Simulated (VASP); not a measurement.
# AlGaAs2 (P1) in VASP: relaxation of cell and atoms with PBE

Aim: the relaxation of cell and atoms of AlGaAs2 with PBE.

Program: VASP 6.6.1. These are calculated values, not measurements. Logs are shortened: lines on timing, memory, paths and dates and some standing lists are left out, and cuts for length are marked.

## 1. The cell of the first run

The typed cell holds 20 atoms: a = 7.019 Å, b = 7.015 Å, c = 10.737 Å, α = 83.96°, β = 70.94°, γ = 71.18°.

## 2. Relaxation of cell and atoms, PBE

The input, INCAR:

```
PREC = Accurate ; ENCUT = 600
EDIFF = 1E-6 ; ISMEAR = 0
SIGMA = 0.1 ; LREAL = Auto
LASPH = T ; NELM = 60
ALGO = Normal ; ISIF = 3
LWAVE = F ; LCHARG = F
GGA = PE ; IBRION = 2
NSW = 45 ; EDIFFG = -0.04
ISYM = 0
```

The input, KPOINTS:

```
Automatic mesh
0
Gamma
  3 3 2
```

The input, POSCAR:

```
AlGaAs2
1.0
    2.8879308943      2.8894541685      5.7072341848
   -2.8866402745     -2.8857205902      5.7047220857
    8.6194361043     -5.7314980605      2.8520902433
Al Ga As
5 5 10
Direct
    0.4001748237      0.9993133416      0.2004281317
    0.3006978274      0.4983089989      0.3995244555
    0.8000258583      0.9990551496      0.3994361872
    0.7006243631      0.4992845984      0.5997080969
    0.8998012715      0.4987766455      0.2005488768
    0.2003906240      0.9990038713      0.5997655185
    0.1003404827      0.4986679061      0.8000238743
    0.6000885317      0.9992352834      0.7999615662
    0.0002607392      0.9988671052      0.0001932722
    0.5001514177      0.4992580677      0.9998689912
    0.5763872440      0.8734148669      0.5991424085
    0.4759428998      0.3746344777      0.7993405840
    0.9754673122      0.8741327764      0.7999813883
    0.3752127873      0.8747206118      0.0008285919
    0.7740764037      0.8730521563      0.2004404613
    0.6747585068      0.3734969582      0.4001670632
    0.1747372965      0.8729509314      0.3989386679
    0.0749228674      0.3747436433      0.5991743488
    0.8751679890      0.3743459517      0.0008542148
    0.2741334018      0.3733386215      0.2002693771
```

Potentials or basis: VASP PAW PBE potentials, release 64 (Al, Ga_d, As).

The run is started by

```
$ cat potpaw_PBE.64/Al/POTCAR potpaw_PBE.64/Ga_d/POTCAR potpaw_PBE.64/As/POTCAR > POTCAR
$ mpirun -np 1 vasp_std > vasp.out
```

OUTCAR:

```text
PREC = Accurate
   ENCUT = 600
   EDIFF = 1E-6
   ISMEAR = 0
   LREAL = Auto
   LASPH = T
   NELM = 60
   ISIF = 3
   GGA = PE
   IBRION = 2
   NSW = 45
   EDIFFG = -0.04
   ISYM = 0

 ion  position               nearest neighbor table
   1  0.400  0.999  0.200-  14 2.47  17 2.48  20 2.48  15 2.48
   2  0.301  0.498  0.400-  18 2.48  20 2.48  16 2.49  17 2.49
   3  0.800  0.999  0.399-  11 2.48  15 2.48  16 2.49  17 2.49
   4  0.701  0.499  0.600-  12 2.48  16 2.48  11 2.48  18 2.48
   5  0.900  0.499  0.201-  19 2.47  16 2.48  15 2.49  20 2.49
   6  0.200  0.999  0.600-  13 2.48  17 2.49  18 2.49  11 2.50
[... 12 lines left out ...]
  19  0.875  0.374  0.001-   5 2.47   7 2.49   9 2.49  10 2.49
  20  0.274  0.373  0.200-   2 2.48   1 2.48   5 2.49  10 2.49

IMPORTANT INFORMATION: All symmetrisations will be switched off!
NOSYMM: (Re-)initialisation of all symmetry stuff for point group C_1.

----------------------------------------------------------------------------------------

                                     Primitive cell

  volume of cell :     472.9070

  direct lattice vectors                    reciprocal lattice vectors
     2.887930894  2.889454168  5.707234185     0.051735902  0.121386342  0.087581831
    -2.886640274 -2.885720590  5.704722086    -0.086596285 -0.086605832  0.087665523
     8.619436104 -5.731498060  2.852090243     0.069681817 -0.069674541  0.000014914

  length of vectors
     7.018661716  7.014551267 10.736813658     0.158372424  0.150614510  0.098539827

  position of ions in fractional coordinates (direct lattice)
     0.400174824  0.999313342  0.200428132
     0.300697827  0.498308999  0.399524455
     0.800025858  0.999055150  0.399436187
     0.700624363  0.499284598  0.599708097
     0.899801272  0.498776646  0.200548877
     0.200390624  0.999003871  0.599765518
[... 12 lines left out ...]
     0.875167989  0.374345952  0.000854215
     0.274133402  0.373338621  0.200269377

  ion indices of the primitive-cell ions
   primitive index   ion index
                 1           1
                 2           2
                 3           3
                 4           4
                 5           5
                 6           6
[... 12 lines left out ...]
                19          19
                20          20

----------------------------------------------------------------------------------------

 KPOINTS: Automatic mesh

Automatic generation of k-mesh.
 Grid dimensions read from file:
 generate k-points for:    3    3    2

 Generating k-lattice:

  Cartesian coordinates                     Fractional coordinates (reciprocal lattice)
     0.017245301  0.040462114  0.029193944     0.333333333 -0.000000000 -0.000000000
    -0.028865428 -0.028868611  0.029221841     0.000000000  0.333333333  0.000000000
     0.034840908 -0.034837270  0.000007457    -0.000000000 -0.000000000  0.500000000

  Length of vectors
     0.052790808  0.050204837  0.049269913

  Shift w.r.t. Gamma in fractional coordinates (k-lattice)
     0.000000000  0.000000000  0.000000000

 Subroutine IBZKPT returns following result:
 ===========================================

 Found     10 irreducible k-points:

 Following reciprocal coordinates:
            Coordinates               Weight
  0.000000  0.000000  0.000000      1.000000
  0.333333  0.000000 -0.000000      2.000000
  0.000000  0.333333  0.000000      2.000000
  0.333333  0.333333  0.000000      2.000000
 -0.333333  0.333333  0.000000      2.000000
  0.000000 -0.000000  0.500000      1.000000
  0.333333  0.000000  0.500000      2.000000
 -0.000000  0.333333  0.500000      2.000000
  0.333333  0.333333  0.500000      2.000000
 -0.333333  0.333333  0.500000      2.000000
   k-points           NKPTS =     10   k-points in BZ     NKDIM =     10   number of bands    NBANDS=     78
   number of dos      NEDOS =    301   number of ions     NIONS =     20
   total plane-waves  NPLWV = 282240
   dimension x,y,z NGX =    56 NGY =   56 NGZ =   90
   dimension x,y,z NGXF=   112 NGYF=  112 NGZF=  180
   ions per type =               5   5  10
   NGX,Y,Z   is equivalent  to a cutoff of  13.26, 13.27, 13.94 a.u.
   NGXF,Y,Z  is equivalent  to a cutoff of  26.53, 26.54, 27.87 a.u.
 SYSTEM =  unknown system
   PREC   = accura    normal or accurate (medium, high low for compatibility)
   ISTART =      0    job   : 0-new  1-cont  2-samecut
   ICHARG =      2    charge: 1-file 2-atom 10-const
   ISPIN  =      1    spin polarized calculation?
   LNONCOLLINEAR =      F non collinear calculations
   LSORBIT =      F    spin-orbit coupling
   LASPH  =      T    aspherical Exc in radial PAW
   ENCUT  =  600.0 eV  44.10 Ry    6.64 a.u.  14.02 14.01 21.44*2*pi/ulx,y,z
   NELM   =     60;   NELMIN=  2; NELMDL= -5     # of ELM steps
   EDIFF  = 0.1E-05   stopping-criterion for ELM
   LREAL  =      T    real-space projection
   EDIFFG = -.4E-01   stopping-criterion for IOM
   NSW    =     45    number of steps for IOM
   IBRION =      2    ionic relax: 0-MD 1-quasi-New 2-CG
   NFREE  =      1    steps in history (QN), initial steepest desc. (CG)
   ISIF   =      3    stress and relaxation
   ISYM   =      0    0-nonsym 1-usesym 2-fastsym
   POTIM  = 0.5000    time-step for ionic-motion
   TEBEG  =    0.0;   TEEND  =   0.0 temperature during run
   PSTRESS=    0.0 pullay stress
   NELECT =     130.0000    total number of electrons
   NUPDOWN=      -1.0000    fix difference up-down
   EMIN   =  10.00;   EMAX   =-10.00  energy-range for DOS
   EFERMI =   0.00;   METHOD = LEGACY
   ISMEAR =     0;   SIGMA  =   0.10  broadening in eV -4-tet -1-fermi 0-gaus
   EFERMI_NEDOS =   21; number of points for ismear=-14 and -15
   IALGO  =     38    algorithm
   IMIX   =      4    mixing-type and parameters
     AMIX     =   0.40;   BMIX     =  1.00
     AMIX_MAG =   1.60;   BMIX_MAG =  1.00
  volume/ion in A,a.u.               =      23.65       159.57
  Fermi-wavevector in a.u.,A,eV,Ry     =   1.064463  2.011544 15.416520  1.133082
  Thomas-Fermi vector in A             =   2.199983
   LORBIT       =      0    0 simple, 1 ext, 2 COOP (PROOUT), +10 PAW based schemes
   GGA     = PE    functional components
   LHFCALC =     F    Hartree Fock is set to
   AEXX    =    0.0000 exact exchange contribution
   IVDW    =     0    specifies the selected vdW correction
   LEPSILON=     F    determine dielectric tensor
   LRPA    =     F    only Hartree local field effects (RPA)
 conjugate gradient relaxation of ions
 non-spin polarized calculation
 Gauss-broadening in eV      SIGMA  =   0.10
  energy-cutoff  :      600.00
  volume of cell :      472.91
 maximum number of plane-waves:     15817
   NGX = 29   NGY = 27   NGZ = 43

--------------------------------------- Ionic step        1  -------------------------------------------

 number of electron     130.0000036 magnetization

 Free energy of the ion-electron system (eV)
  ---------------------------------------------------
  ext. energy  EPLUGINS =         0.00000000
  ---------------------------------------------------
  free energy    TOTEN  =       -88.18949333 eV

  energy without entropy =      -88.18949333  energy(sigma->0) =      -88.18949333

------------------------ aborting loop because EDIFF is reached ----------------------------------------

  FORCE on cell =-STRESS in cart. coord.  units (eV):
  Direction    XX          YY          ZZ          XY          YZ          ZX
  --------------------------------------------------------------------------------------
  -------------------------------------------------------------------------------------
  Total       -0.4833276     -0.4992175      0.8497431     -1.0169987     -0.0609133     -0.0585362
  in kB       -1.6374819     -1.6913157      2.8788731     -3.4455238     -0.2063702     -0.1983168
  external PRESSURE =      -0.1499748 kB  Pullay stress =       0.0000000 kB

 VOLUME and BASIS-vectors are now :
 -----------------------------------------------------------------------------
  energy-cutoff  :      600.00
  volume of cell :      472.91
      direct lattice vectors                 reciprocal lattice vectors
     2.887930894  2.889454168  5.707234185     0.051735902  0.121386342  0.087581831
    -2.886640274 -2.885720590  5.704722086    -0.086596285 -0.086605832  0.087665523
     8.619436104 -5.731498060  2.852090243     0.069681817 -0.069674541  0.000014914
[... 75 lines left out ...]
      1.44722      1.43779      7.14491        -0.001966      0.002123      0.024519
      1.44173     -1.43572      4.27292         0.008574     -0.003522      0.036754
 -----------------------------------------------------------------------------------
    total drift:                               -0.006076     -0.005654      0.002424

  FREE ENERGIE OF THE ION-ELECTRON SYSTEM (eV)
  ---------------------------------------------------
  free  energy   TOTEN  =       -88.1942262647 eV

  energy  without entropy=      -88.1942262647  energy(sigma->0) =      -88.19422626

--------------------------------------- Ionic step        3  -------------------------------------------

 number of electron     130.0000033 magnetization

 Free energy of the ion-electron system (eV)
  ---------------------------------------------------
  ext. energy  EPLUGINS =         0.00000000
  ---------------------------------------------------
  free energy    TOTEN  =       -88.19423140 eV

  energy without entropy =      -88.19423140  energy(sigma->0) =      -88.19423140

 E-fermi :   3.9986     XC(G=0):  -9.1321

 val. band max:        3.5439146614   @ k =   0.0000   0.0000   0.0000
 cond. band min:       4.4379026613   @ k =   0.0000   0.0000   0.0000
 fundamental gap:      0.8939879999
 Fermi energy:         3.9985520021

 k-point     1 :       0.0000    0.0000    0.0000
  band No.  band energies     occupation
      1     -11.0849      2.00000
      2     -11.0658      2.00000
      3     -11.0639      2.00000
      4     -11.0393      2.00000
      5     -11.0374      2.00000
      6     -11.0271      2.00000
[... 789 lines left out ...]
     76       6.8171      0.00000
     77       7.0427      0.00000
 [bands above 77 left out]

------------------------ aborting loop because EDIFF is reached ----------------------------------------

  FORCE on cell =-STRESS in cart. coord.  units (eV):
  Direction    XX          YY          ZZ          XY          YZ          ZX
  --------------------------------------------------------------------------------------
  -------------------------------------------------------------------------------------
  Total       -0.2499401     -0.2605063      0.5655621      0.1979265     -0.0304761     -0.0052376
  in kB       -0.8470504     -0.8828595      1.9166975      0.6707757     -0.1032838     -0.0177504
  external PRESSURE =       0.0622625 kB  Pullay stress =       0.0000000 kB

 VOLUME and BASIS-vectors are now :
 -----------------------------------------------------------------------------
  energy-cutoff  :      600.00
  volume of cell :      472.76
      direct lattice vectors                 reciprocal lattice vectors
     2.877040445  2.878426865  5.717742434     0.052095216  0.121664043  0.087432918
    -2.877318458 -2.876322296  5.716834512    -0.086888472 -0.086900740  0.087467926
     8.622925839 -5.745677601  2.857381236     0.069595189 -0.069590472  0.000014500
[... 8 lines left out ...]
      2.87293     -5.74200      8.57218        -0.005843      0.002139     -0.022370
[... 12 lines left out ...]
      1.44745      1.43798      7.14451        -0.002252      0.002407      0.021935
      1.44168     -1.43564      4.27268         0.008596     -0.003522      0.034204
 -----------------------------------------------------------------------------------
    total drift:                               -0.008243     -0.005489      0.013351

  FREE ENERGIE OF THE ION-ELECTRON SYSTEM (eV)
  ---------------------------------------------------
  free  energy   TOTEN  =       -88.1942313999 eV

  energy  without entropy=      -88.1942313999  energy(sigma->0) =      -88.19423140

 reached required accuracy - stopping structural energy minimisation
```

It took 36 min on 1 thread of Oxide Virtual Turin-like, shared host; peak memory 0.75 GiB.

Results:

```yaml
Free_energy: -88.1942 eV
Relaxed_volume: 23.64 Å³/atom
Relaxed_cell: a = 7.018 Å, b = 7.017 Å, c = 10.749 Å, α = 83.87°, β = 70.96°, γ = 70.88°
Space_group_after_relaxing_to_0.1_Å: P1 (No. 1)
Energy_gained_by_relaxing: 0.2 meV/atom
Ionic_steps: 3
Pressure_after_relaxing: 0.0 GPa
Largest_force_after_relaxing: 0.040 eV/Å
Band_gap_on_the_k_mesh: 0.89 eV
```

Forces in eV/Å, atoms in the order of the input:
```
Al  -0.002  0.001 -0.032
Al  -0.005 -0.010 -0.016
Al   0.005 -0.007 -0.016
Al  -0.004  0.001 -0.040
Al  -0.002 -0.001 -0.022
Ga  -0.006  0.002 -0.022
Ga  -0.001 -0.001 -0.022
Ga  -0.006 -0.004 -0.024
Ga  -0.009  0.000 -0.019
Ga   0.001  0.000 -0.025
As   0.001  0.000  0.018
As   0.003  0.004  0.020
As   0.000  0.004  0.012
As   0.000  0.010  0.017
As   0.009 -0.002  0.033
As  -0.004  0.004  0.030
As   0.009 -0.005  0.032
As   0.004  0.004  0.020
As  -0.002  0.002  0.022
As   0.009 -0.004  0.034
```

The path:
| step | energy change (eV) | largest force (eV/Å) | pressure (GPa) | volume (Å³) |
| --- | --- | --- | --- | --- |
| 1 | 0.0000 | 0.0636 | -0.01 | 472.91 |
| 2 | -0.0047 | 0.0411 | 0.01 | 472.75 |
| 3 | -0.0047 | 0.0399 | 0.01 | 472.76 |

Final structure:
```xyz
20
Lattice="2.8770 2.8784 5.7177 -2.8773 -2.8763 5.7168 8.6229 -5.7457 2.8574" Properties=species:S:1:pos:R:3 pbc="T T T"
Al    0.0040   -2.8739    8.5755
Al    2.8758   -2.8636    5.7126
Al    2.8717   -2.8659   11.4300
Al    5.7501   -2.8649    8.5746
Al    2.8831    0.0028    8.5716
Ga    2.8729   -5.7420    8.5722
Ga    5.7524   -5.7423    5.7121
Ga    5.7492   -5.7434   11.4308
Ga   -2.8721   -2.8735    5.7144
Ga    8.6244   -5.7414    8.5725
As    4.3119   -4.2961    9.9987
As    7.1841   -4.3001    7.1453
As    7.1897   -4.3029   12.8580
As   -1.4305   -1.4397    7.1463
As    1.4438   -1.4346    9.9881
As    4.3171   -1.4313    7.1352
As    1.4322   -4.3011    7.1279
As    4.3046   -4.3050    4.2807
As    1.4475    1.4380    7.1445
As    1.4417   -1.4356    4.2727
```

Caveat: an odd mesh through Γ misses points on the zone boundary, where band edges can lie.
